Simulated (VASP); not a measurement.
# PbF2 (Fm-3m) in VASP: a series of runs

PbF2 is run at these levels: PBE+D3(BJ); tasks: elastic constants.

All numbers are computed with VASP 6.6.1; they aren't measurements. Logs are shortened: lines on timing, memory, paths and dates and some standing lists are left out, and cuts for length are marked.

## 1. The cell of the first run

Symmetry: Fm-3m, No. 225, cubic system. Conventional cell: a = 5.732 Å, b = 5.732 Å, c = 5.732 Å, α = 90.00°, β = 90.00°, γ = 90.00°. Pb (site symmetry m-3m) has 8 F at 2.48 Å within 3.3 Å. F (site symmetry -43m) has 4 Pb at 2.48 Å and 6 F at 2.87 Å within 3.3 Å.

## 2. Elastic constants, PBE+D3(BJ)

INCAR reads:

```
SYSTEM = PbF2
PREC = Accurate ; ENCUT = 600
EDIFF = 1E-8 ; ISMEAR = 0
SIGMA = 0.01 ; LREAL = .False.
LASPH = .True. ; NELM = 80
ALGO = Normal ; ISIF = 3
LWAVE = .False. ; LCHARG = .True.
GGA = PE ; IVDW = 12
NBANDS = 21 ; IBRION = 6
NFREE = 2 ; POTIM = 0.015
NSW = 1
```

KPOINTS reads:

```
Automatic mesh
0
Gamma
  8 8 8
  0 0 0
```

POSCAR reads:

```
PbF2
1.0
    0.0000000000      2.8659937546      2.8659937546
    2.8659937546      0.0000000000      2.8659937546
    2.8659937546      2.8659937546      0.0000000000
Pb F
1 2
Direct
    0.0000000000      0.0000000000      0.0000000000
    0.2500000000      0.2500000000      0.2500000000
    0.7500000000      0.7500000000      0.7500000000
```

Potentials or basis: VASP PAW PBE potentials, release 64 (Pb_d, F).

Command:

```console
$ cat potpaw_PBE.64/Pb_d/POTCAR potpaw_PBE.64/F/POTCAR > POTCAR
$ mpirun -np 1 vasp_std > vasp.out
```

OUTCAR:

```text
SYSTEM = PbF2
   PREC = Accurate
   ENCUT = 600
   EDIFF = 1E-8
   ISMEAR = 0
   LREAL = .False.
   LASPH = .True.
   NELM = 80
   ISIF = 3
   GGA = PE
   IVDW = 12
   IBRION = 6
   NFREE = 2
   POTIM = 0.015
   NSW = 1
 IVDW          = 12

 ion  position               nearest neighbor table
   1  0.000  0.000  0.000-   3 2.48   3 2.48   3 2.48   2 2.48   3 2.48   2 2.48   2 2.48   2 2.48

   2  0.250  0.250  0.250-   1 2.48   1 2.48   1 2.48   1 2.48
   3  0.750  0.750  0.750-   1 2.48   1 2.48   1 2.48   1 2.48

  LATTYP: Found a face centered cubic cell.
 ALAT       =     5.7319875092

  Lattice vectors:

 A1 = (   0.0000000000,   2.8659937546,   2.8659937546)
 A2 = (   2.8659937546,   0.0000000000,   2.8659937546)
 A3 = (   2.8659937546,   2.8659937546,   0.0000000000)

Analysis of symmetry for initial positions (statically):
=====================================================================
 Subroutine PRICEL returns:
 Original cell was already a primitive cell.

 Routine SETGRP: Setting up the symmetry group for a
 face centered cubic supercell.

 Subroutine GETGRP returns: Found 48 space group operations
 (whereof 48 operations were pure point group operations)
 out of a pool of 48 trial point group operations.

The static configuration has the point symmetry O_h .

Analysis of symmetry for dynamics (positions and initial velocities):
=====================================================================
 Subroutine PRICEL returns:
 Original cell was already a primitive cell.

 Routine SETGRP: Setting up the symmetry group for a
 face centered cubic supercell.

 Subroutine GETGRP returns: Found 48 space group operations
 (whereof 48 operations were pure point group operations)
 out of a pool of 48 trial point group operations.

The dynamic configuration has the point symmetry O_h .

 Subroutine INISYM returns: Found 48 space group operations
 (whereof 48 operations are pure point group operations),
 and found     1 'primitive' translations

----------------------------------------------------------------------------------------

                                     Primitive cell

  volume of cell :      47.0821

  direct lattice vectors                    reciprocal lattice vectors
     0.000000000  2.865993755  2.865993755    -0.174459557  0.174459557  0.174459557
     2.865993755  0.000000000  2.865993755     0.174459557 -0.174459557  0.174459557
     2.865993755  2.865993755  0.000000000     0.174459557  0.174459557 -0.174459557

  length of vectors
     4.053127237  4.053127237  4.053127237     0.302172816  0.302172816  0.302172816

  position of ions in fractional coordinates (direct lattice)
     0.000000000  0.000000000  0.000000000
     0.250000000  0.250000000  0.250000000
     0.750000000  0.750000000  0.750000000

  ion indices of the primitive-cell ions
   primitive index   ion index
                 1           1
                 2           2
                 3           3

----------------------------------------------------------------------------------------

 KPOINTS: Automatic mesh

Automatic generation of k-mesh.
 Grid dimensions read from file:
 generate k-points for:    8    8    8

 Generating k-lattice:

[... 76 lines left out ...]
   ISMEAR =     0;   SIGMA  =   0.01  broadening in eV -4-tet -1-fermi 0-gaus
   EFERMI_NEDOS =   21; number of points for ismear=-14 and -15
   IALGO  =     38    algorithm
   IMIX   =      4    mixing-type and parameters
     AMIX     =   0.40;   BMIX     =  1.00
     AMIX_MAG =   1.60;   BMIX_MAG =  1.00
  volume/ion in A,a.u.               =      15.69       105.91
  Fermi-wavevector in a.u.,A,eV,Ry     =   1.376709  2.601603 25.787513  1.895329
  Thomas-Fermi vector in A             =   2.501929
   LORBIT       =      0    0 simple, 1 ext, 2 COOP (PROOUT), +10 PAW based schemes
   GGA     = PE    functional components
   LHFCALC =     F    Hartree Fock is set to
   AEXX    =    0.0000 exact exchange contribution
   IVDW    =    12    specifies the selected vdW correction
   LEPSILON=     F    determine dielectric tensor
   LRPA    =     F    only Hartree local field effects (RPA)
 finite differences with symmetry
 non-spin polarized calculation
 Gauss-broadening in eV      SIGMA  =   0.01
  energy-cutoff  :      600.00
  volume of cell :       47.08
 maximum number of plane-waves:      1591
   NGX = 17   NGY = 17   NGZ = 17

--------------------------------------- Ionic step        1  -------------------------------------------

 number of electron      27.9999987 magnetization

 Free energy of the ion-electron system (eV)
  ---------------------------------------------------
  ext. energy  EPLUGINS =         0.00000000
  ---------------------------------------------------
  free energy    TOTEN  =       -14.10940873 eV

  energy without entropy =      -14.10940873  energy(sigma->0) =      -14.10940873

------------------------ aborting loop because EDIFF is reached ----------------------------------------

 Edisp (eV)   -0.50829

 E8    (eV) :    -0.2180
[... 108 lines left out ...]
  FREE ENERGIE OF THE ION-ELECTRON SYSTEM (eV)
  ---------------------------------------------------
  free  energy   TOTEN  =       -14.5654524616 eV

  energy  without entropy=      -14.5654524616  energy(sigma->0) =      -14.56545246

[... ionic steps 4 to 14 ...]

--------------------------------------- Ionic step       15  -------------------------------------------

 number of electron      27.9999986 magnetization

------------------------ aborting loop because EDIFF is reached ----------------------------------------
[... 77 lines left out ...]
--------------------------------------- Ionic step       17  -------------------------------------------

 number of electron      27.9999992 magnetization

 Free energy of the ion-electron system (eV)
  ---------------------------------------------------
  ext. energy  EPLUGINS =         0.00000000
  ---------------------------------------------------
  free energy    TOTEN  =       -14.10896441 eV

  energy without entropy =      -14.10896441  energy(sigma->0) =      -14.10896441

 E-fermi :   3.3165     XC(G=0):  -9.9192

 val. band max:        3.2330212269   @ k =   0.5000   0.2500  -0.2500
 cond. band min:       7.6030747168   @ k =   0.5000   0.5000   0.0000
 fundamental gap:      4.3700534898
 Fermi energy:         3.3165322000

 k-point     1 :       0.0000    0.0000    0.0000
  band No.  band energies     occupation
      1     -18.7787      2.00000
      2     -17.9579      2.00000
      3     -11.4034      2.00000
      4     -11.4034      2.00000
      5     -11.4033      2.00000
      6     -11.2911      2.00000
[... 565 lines left out ...]
     20      19.9593      0.00000
     21      20.1715      0.00000

 [... further k-points ...]

------------------------ aborting loop because EDIFF is reached ----------------------------------------

 Edisp (eV)   -0.50829

 E8    (eV) :    -0.2180
[... 26 lines left out ...]
  FREE ENERGIE OF THE ION-ELECTRON SYSTEM (eV)
  ---------------------------------------------------
  free  energy   TOTEN  =       -14.6172509738 eV

  energy  without entropy=      -14.6172509738  energy(sigma->0) =      -14.61725097

 INTERNAL STRAIN TENSORS FROM STRAINED CELLS
 ============================================

 INTERNAL STRAIN TENSOR FOR ION    1 for displacements in x,y,z  (eV/Angst):
          X           Y           Z          XY          YZ          ZX
  --------------------------------------------------------------------------------
  x    -0.00000    -0.00000     0.00000     0.00000     0.00000    -0.00000
  y    -0.00000     0.00000    -0.00000    -0.00000    -0.00000    -0.00000
  z     0.00000    -0.00000    -0.00000     0.00000    -0.00000     0.00000

 INTERNAL STRAIN TENSORS FROM DISPLACED ATOMS
 ============================================

 INTERNAL STRAIN TENSOR FOR ION    1 for displacements in x,y,z  (eV/Angst):
          X           Y           Z          XY          YZ          ZX
  --------------------------------------------------------------------------------
  x     0.00000     0.00000     0.00000     0.00000     0.00000     0.00000
  y     0.00000     0.00000     0.00000     0.00000     0.00000     0.00000
  z     0.00000     0.00000     0.00000     0.00000     0.00000     0.00000

 INTERNAL STRAIN TENSOR FOR ION    3 for displacements in x,y,z  (eV/Angst):
          X           Y           Z          XY          YZ          ZX
  --------------------------------------------------------------------------------
  x     0.00000     0.00000     0.00000     0.00000     5.79659     0.00000
  y     0.00000     0.00000     0.00000     0.00000     0.00000     5.79659
  z     0.00000     0.00000     0.00000     5.79659     0.00000     0.00000

 Eigenvectors and eigenvalues of the dynamical matrix
 ----------------------------------------------------

   1 f  =    8.926554 THz    56.087195 2PiTHz  297.757804 cm-1    36.917246 meV
             X         Y         Z           dx          dy          dz
      0.000000  0.000000  0.000000     0.000000    0.000000    0.000000
      1.432997  1.432997  1.432997     0.000000    0.000000   -0.707107
      4.298991  4.298991  4.298991    -0.000000   -0.000000    0.707107
[... 43 lines left out ...]
   9 f/i=    0.010114 THz     0.063546 2PiTHz    0.337355 cm-1     0.041827 meV
             X         Y         Z           dx          dy          dz
      0.000000  0.000000  0.000000    -0.128073    0.096525    0.904378
      1.432997  1.432997  1.432997    -0.038991    0.029386    0.275329
      4.298991  4.298991  4.298991    -0.038991    0.029386    0.275329

--------------------------------------------------------------------------------------------------------

 ELASTIC MODULI CONTR FROM IONIC RELAXATION (kBar)
 Direction    XX          YY          ZZ          XY          YZ          ZX
 --------------------------------------------------------------------------------
 XX          -0.0000     -0.0000      0.0000      0.0000     -0.0000     -0.0000
 YY          -0.0000     -0.0000      0.0000      0.0000     -0.0000     -0.0000
 ZZ           0.0000      0.0000     -0.0000     -0.0000      0.0000      0.0000
 XY           0.0000      0.0000     -0.0000   -369.1948      0.0000      0.0000
 YZ          -0.0000     -0.0000      0.0000      0.0000   -369.1948     -0.0000
 ZX          -0.0000     -0.0000      0.0000      0.0000     -0.0000   -369.1948
 --------------------------------------------------------------------------------

 TOTAL ELASTIC MODULI (kBar)
 Direction    XX          YY          ZZ          XY          YZ          ZX
 --------------------------------------------------------------------------------
 XX        1372.2085    923.8294    923.8294      0.0000     -0.0000     -0.0000
 YY         923.8294   1372.2085    923.8294     -0.0000      0.0000     -0.0000
 ZZ         923.8294    923.8294   1372.2085     -0.0000     -0.0000     -0.0000
 XY           0.0000     -0.0000     -0.0000    197.7767      0.0000      0.0000
 YZ          -0.0000      0.0000     -0.0000      0.0000    197.7767     -0.0000
 ZX          -0.0000     -0.0000     -0.0000      0.0000     -0.0000    197.7767
 --------------------------------------------------------------------------------
```

Wall time 6.8 min (1 thread of Intel Xeon 6975P-C (Granite Rapids), shared host); peak memory 0.4 GiB.

What came out:

| Quantity | Value |
| --- | --- |
| Elastic constants C11, C12, C44 | 148, 103, 20 GPa |
| Voigt bulk modulus | 118 GPa |
| Highest phonon frequency at Γ, LO-TO splitting left out | 298 cm⁻¹ |
| Dispersion energy per atom | -0.169 eV |

Phonon frequencies in cm⁻¹ (negative: imaginary):
| q point | frequencies |
| --- | --- |
| (0.000, 0.000, 0.000) | 0 0 0 172 172 172 298 298 298 |

Elastic tensor in Voigt notation (GPa, in the Cartesian axes of the cell as first typed):
```
148 103 103   0   0   0
103 148 103   0   0   0
103 103 148   0   0   0
  0   0   0  20   0   0
  0   0   0   0  20   0
  0   0   0   0   0  20
```

Clamped-ion elastic tensor (GPa):
```
148 103 103   0   0   0
103 148 103   0   0   0
103 103 148   0   0   0
  0   0   0  57   0   0
  0   0   0   0  57   0
  0   0   0   0   0  57
```

Note on the elastic constants: the cell is under a pressure of 10.7 GPa, the mean of the first three numbers on OUTCAR's first "in kB" line. VASP's IBRION = 6 tables leave the pressure out of the nine constants of the upper-left block (C11, C12, …, C33). This is a convention, and it matters only for a stressed cell: the moduli and the test of stability need the slopes of stress against strain, which include it. So 10.7 GPa was added to those nine, and the others, such as C44, are unchanged. That makes C11 148 GPa in place of 137, and the Voigt bulk modulus 118 GPa in place of 107. The table in the OUTCAR excerpt is as VASP printed it.

Caveat: the cell is under stress, which shifts elastic constants; spin-orbit coupling is left out, which moves the levels of the heavy elements.

(Part 1 of 2 ends here.)
